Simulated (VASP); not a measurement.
Set up this calculation in VASP 6.6.1, as the native input.

```
Task                   : single point
Functional             : PBE
Potentials or basis    : VASP PAW PBE potentials, release 64 (Ba_sv, C)
Cutoff                 : 520 eV
k mesh                 : 2 × 2 × 2
Occupations            : gaussian, width 0.15 eV
Spin                   : no spin polarisation
Dipole correction      : no
Further INCAR settings : LREAL = Auto; ALGO = Normal; EDIFF = 1e-06; NBANDS = 96
```

The structure of Ba16C (a cell with a defect) lies in POSCAR:

```
Ba16C
1.0
   10.0400000000      0.0000000000      0.0000000000
    0.0000000000     10.0400000000      0.0000000000
    0.0000000000      0.0000000000     10.0400000000
Ba C
16 1
Direct
    0.0011844622      0.0131594622      0.0036734064
    0.5015950199     -0.0088257968     -0.0110042829
    0.0016017928      0.4965318725      0.0045149402
    0.0011953187      0.0132013944      0.4954865538
    0.2296921315      0.2219143426      0.2496455179
    0.5011863546      0.5056911355      0.0118809761
    0.5015962151     -0.0088250996      0.5102471116
    0.7733956175      0.2221075697      0.2496383466
    0.0016073705      0.4965547809      0.4947313745
    0.2353102590      0.7718512948      0.2496166335
    0.2624698207      0.2615286853      0.7496184263
    0.5011873506      0.5056933267      0.4873542829
    0.7672323705      0.7711827689      0.2496164343
    0.7403287849      0.2618980080      0.7496130478
    0.2484327689      0.7445014940      0.7496121514
    0.7543710159      0.7440765936      0.7496086653
    0.0015315737      0.0926774900      0.2496141434
```

These files were run (other wordings do the same):

INCAR

```
  ALGO = Normal
  EDIFF = 1E-6
  ENCUT = 520
  GGA = PE
  ISIF = 2
  ISMEAR = 0
  LASPH = True
  LCHARG = False
  LREAL = Auto
  LWAVE = False
  NBANDS = 96
  NELM = 80
  PREC = Accurate
  SIGMA = 0.15
```

KPOINTS

```
k-points
0
Gamma
  2 2 2
```

Potentials or basis: VASP PAW PBE potentials, release 64 (Ba_sv, C).

Command:

```console
$ cat potpaw_PBE.64/Ba_sv/POTCAR potpaw_PBE.64/C/POTCAR > POTCAR
$ mpirun -np 1 vasp_std > vasp.out
```

Results of the run:

The pressure is 0.2 GPa. The largest force is 0.211 eV/Å and the band gap on the k mesh is zero (bands 82 and 83 overlap by 0.41 eV).

Caveat: spin-orbit coupling is left out, which moves the levels of the heavy elements.

Run time: 25 min on 1 thread of Intel(R) Xeon(R) Platinum 8259CL CPU @ 2.50GHz (Skylake/Cascade Lake), on a shared host, peak memory 1.2 GiB.
